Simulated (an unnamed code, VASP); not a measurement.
This is a calculation of AlP for VASP 6.6.1.

The input INCAR:

```
  PREC = Accurate
  ENCUT = 500
  EDIFF = 1E-7
  ISMEAR = -1
  SIGMA = 0.05
  LREAL = F
  LASPH = T
  NELM = 120
  ALGO = Normal
  ISIF = 3
  LWAVE = F
  LCHARG = F
  GGA = PS
  IBRION = 2
  NSW = 80
  EDIFFG = -0.005
  GGA_COMPAT = F
  NELMIN = 4
```

Contents of KPOINTS:

```
Automatic mesh
0
Gamma
  8 8 8
```

Contents of POSCAR:

```
AlP
1.0
    0.0000000000      2.7255000000      2.7255000000
    2.7255000000      0.0000000000      2.7255000000
    2.7255000000      2.7255000000      0.0000000000
P Al
1 1
Direct
    0.7500000000      0.7500000000      0.7500000000
    0.0000000000      0.0000000000      0.0000000000
```

Potentials or basis: VASP PAW PBE potentials, release 64 (P, Al).

Launch:

```sh
$ cat potpaw_PBE.64/P/POTCAR potpaw_PBE.64/Al/POTCAR > POTCAR
$ mpirun -np 1 vasp_std > vasp.out
```

Set up the same calculation for the unnamed code. Potentials there: all-electron LAPW, scalar-relativistic.

As run (the cutoff follows the program's own potentials):

File input.yaml:

```yaml
crystal:
  lattice:
    - [0.0, 2.7255, 2.7255]
    - [2.7255, 0.0, 2.7255]
    - [2.7255, 2.7255, 0.0]
  atoms:
    - { symbol: P, position: [0.75, 0.75, 0.75] }
    - { symbol: Al, position: [0.0, 0.0, 0.0] }
kpoints:
  mp_grid: { grid: [8, 8, 8] }
scf:
  occupations: { method: fermi_dirac, width: 0.05 }
hamiltonian:
  xc: pbesol
  pseudopotentials: { kind: all_electron, lapw: { basis_error: 0.001 } }
output:
  forces: true
  stress: true
relax:
  f_tol: 0.005
  max_steps: 60
  cell: {}
```

Potentials or basis: all-electron LAPW, scalar-relativistic.

Launch:

```console
$ dft run input.yaml --threads 1 --pin off --max-ram 3072MiB --backend cpu --events-out ev --progress --plain --runs-dir out
```

Both were run:

|  | VASP | unnamed code | unnamed code less VASP |
| --- | --- | --- | --- |
| relaxed volume (Å³/atom) | 20.47 | 20.45 | -0.020 |
| relaxed cell length with the largest relative difference (Å) | 3.869 | 3.867 | -0.0013 |

VASP's potentials were made for PBE, not for PBEsol. The unnamed code ran all-electron here, and VASP with PAW potentials.

How long it took:

|  | VASP | unnamed code |
| --- | --- | --- |
| wall time | not given | 23 s |
| run on | 1 core | 1 thread |
| processor | AMD EPYC 9R45 (Zen 5) | Intel Xeon at 2.5 GHz (Skylake/Cascade Lake) |
| launch command | `mpirun -np 1 vasp_std > vasp.out` | `dft run input.yaml --threads 1 --pin off --max-ram 3072MiB --backend cpu --events-out ev --progress --plain --runs-dir out` |

Each run was timed once on a host shared with other jobs, which can slow it. The unnamed code's time covers its whole relaxation, of 4 steps. The unnamed code was a development build. These times show the scale of the cost.
